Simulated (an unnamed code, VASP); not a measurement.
# One calculation of SnCl2O, two programs

```xyz
8
Lattice="3.2949 0.0000 0.0000 0.0000 3.5174 0.0000 0.0000 0.0000 24.0000" Properties=species:S:1:pos:R:3 pbc="T T T"
Sn    0.0000    0.2181    8.9585
Sn    0.0000    0.2181   15.0415
Cl    1.6475    0.0160   10.5150
Cl    1.6475    0.0160    7.4020
Cl    1.6475    0.0160   16.5980
Cl    1.6475    0.0160   13.4850
O     0.0000    1.8065    8.9585
O     0.0000    1.8065   15.0415
```

Alike in both runs: task single point; functional PBE; dispersion D3(BJ); k mesh 6 × 6 × 1; occupations gaussian, width 0.1 eV; no spin polarisation.

|  | VASP | unnamed code |
| --- | --- | --- |
| version | VASP 6.6.1 | unnamed code |
| potentials or method | VASP PAW PBE potentials, release 64 (Sn_d, Cl, O) | scalar-relativistic, plane waves, PAW |
| plane-wave cutoff (eV) | 520 | 420 |
| valence electrons in the cell | 68 | 68 |

```tsv
	VASP	unnamed code	unnamed code less VASP
gap on the k mesh at the Fermi level (eV)	3.87	3.89	+0.019
least direct gap on the mesh (eV)	4.71	4.69	-0.017
rms of the force components (eV/Å)	6.769	7.388	+0.6190
```

Atom by atom the forces differ by 0.648 eV/Å (rms over components). The unnamed code's warnings: slab cell height set.

Run times:

|  | VASP | unnamed code |
| --- | --- | --- |
| wall time | not given | 69 s |
| run on | 1 core | 1 thread |
| processor | Intel Xeon 6975P-C (Granite Rapids) | Intel Xeon at 2.5 GHz (Skylake/Cascade Lake) |
| launch command | `mpirun -np 1 vasp_std > vasp.out` | `dft run input.yaml --threads 1 --pin off --max-ram 2560MiB --backend cpu --events-out ev --progress --plain --runs-dir out` |

Each time is that of a single run on a shared host, so it is rough. A time includes anything else that the run computed. The unnamed code was a development build.
